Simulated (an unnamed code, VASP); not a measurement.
**One calculation of LuGaN2, two programs**

POSCAR

```
LuGaN2
1.0
    1.6090532521      0.9289873283      5.0670006822
   -1.6090532521      0.9289873283      5.0670006822
    0.0000000000     -1.8579746565      5.0670006822
Ga Lu N
1 1 2
Direct
    1.0000000000      0.0000000000      0.0000000000
    0.5000000000      0.5000000000      0.5000000000
    0.2563826369      0.2563826369      0.2563826369
    0.7436173631      0.7436173631      0.7436173631
```

File INCAR.step1:

```
  ALGO = Normal
  EDIFF = 1E-4
  ENCUT = 520
  GGA = PE
  ISMEAR = 0
  LASPH = T
  LCHARG = F
  LREAL = F
  LWAVE = T
  NBANDS = 32
  NELM = 60
  PREC = Accurate
  SIGMA = 0.01
```

INCAR.step2

```
  ALGO = Normal
  EDIFF = 1E-6
  ENCUT = 520
  ISIF = 2
  ISMEAR = 0
  ISTART = 1
  LASPH = T
  LCHARG = F
  LMIXTAU = T
  LREAL = F
  LWAVE = F
  METAGGA = R2SCAN
  NBANDS = 32
  NELM = 60
  PREC = Accurate
  SIGMA = 0.01
```

File KPOINTS:

```
k-points
0
Gamma
  8 8 8
```

Input for the unnamed code:

```yaml
crystal:
  lattice:
    - [1.6090532521, 0.9289873283, 5.0670006822]
    - [-1.6090532521, 0.9289873283, 5.0670006822]
    - [0.0, -1.8579746565, 5.0670006822]
  atoms:
    - { symbol: Ga, position: [1.0, 0.0, 0.0] }
    - { symbol: Lu, position: [0.5, 0.5, 0.5] }
    - { symbol: "N", position: [0.2563826369, 0.2563826369, 0.2563826369] }
    - { symbol: "N", position: [0.7436173631, 0.7436173631, 0.7436173631] }
kpoints:
  mp_grid: { grid: [8, 8, 8] }
hamiltonian:
  xc: r2scan
scf:
  occupations: { method: fixed }
  n_extra_bands: 5
output:
  forces: true
  stress: true
  eigenvalues: true
```

Alike in both runs: task single point; functional r2SCAN; k mesh 8 × 8 × 8; no spin polarisation.

```csv
,VASP,unnamed code
version,VASP 6.6.1,unnamed code
potentials or method,"VASP PAW PBE potentials, release 64 (Ga_d, Lu, N)","plane waves, PAW"
plane-wave cutoff (eV),520,500
occupations,"gaussian, width 0.01 eV",fixed
valence electrons in the cell,48,48
```

```csv
,VASP,unnamed code,unnamed code less VASP
gap on the k mesh at the Fermi level (eV),1.93,1.91,-0.019
pressure (GPa),1.4,0.0,-1.39
"traceless stress, the component that is largest in VASP (GPa)",-0.14,0.00,+0.142
rms of the force components (eV/Å),0.028,0.000,-0.0274
```

VASP's potentials were made for PBE, not for r2SCAN. Atom by atom the forces differ by 0.028 eV/Å (rms over components).

Spin-orbit coupling is off throughout.

How long it took:

- unnamed code: 5.7 s of wall time on 2 threads of an Arm Neoverse V2, started by `dft run input.yaml --threads 2 --pin off --max-ram 2764MiB --backend cpu --events-out ev --progress --plain --runs-dir out`.

Each run was timed once on a host shared with other jobs, which can slow it. A time includes anything else that the run computed. The unnamed code was a development build. These times show the scale of the cost.
